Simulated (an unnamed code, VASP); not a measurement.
# One calculation of CdS, two programs

```
Cd S
1.0
    -0.19566    2.68954    2.68954
     2.68954   -0.19566    2.68954
     2.68954    2.68954   -0.19566
Cd S
1 1
Direct
  0.00000 0.00000 0.00000
  0.50000 0.50000 0.50000
```

Change from the starting cell: epitaxial_111 strain +5.8%.

Alike in both runs: task single point; functional r2SCAN; k mesh 8 × 8 × 8; occupations fermi-dirac, width 0.02 eV; no spin polarisation.

```csv
,VASP,unnamed code
version,VASP 6.6.1,unnamed code
potentials or method,"VASP PAW PBE potentials, release 64 (Cd_sv_GW, S)","plane waves, PAW"
plane-wave cutoff (eV),700,500
valence electrons in the cell,26,26
```

The unnamed code gave:

- pressure (GPa): -4.5
- traceless stress, the component that is largest in VASP (GPa): 2.29

Question: What did VASP give for the same quantities?

Answer: Pressure (GPa): -4.6; traceless stress, the component that is largest in VASP (GPa): 2.29.

VASP's potentials were made for PBE, not for r2SCAN.

Time and hardware:

- unnamed code: 3.6 s of wall time on 4 threads of an Arm Neoverse N1, started by `dft run input.yaml --threads 4 --pin off --max-ram 3686MiB --backend cpu --events-out ev --progress --plain --runs-dir out`.

Each run was timed once on a shared host, so it is rough. A run may also have computed things that aren't shown. The unnamed code was a development build. These times show the scale of the cost.
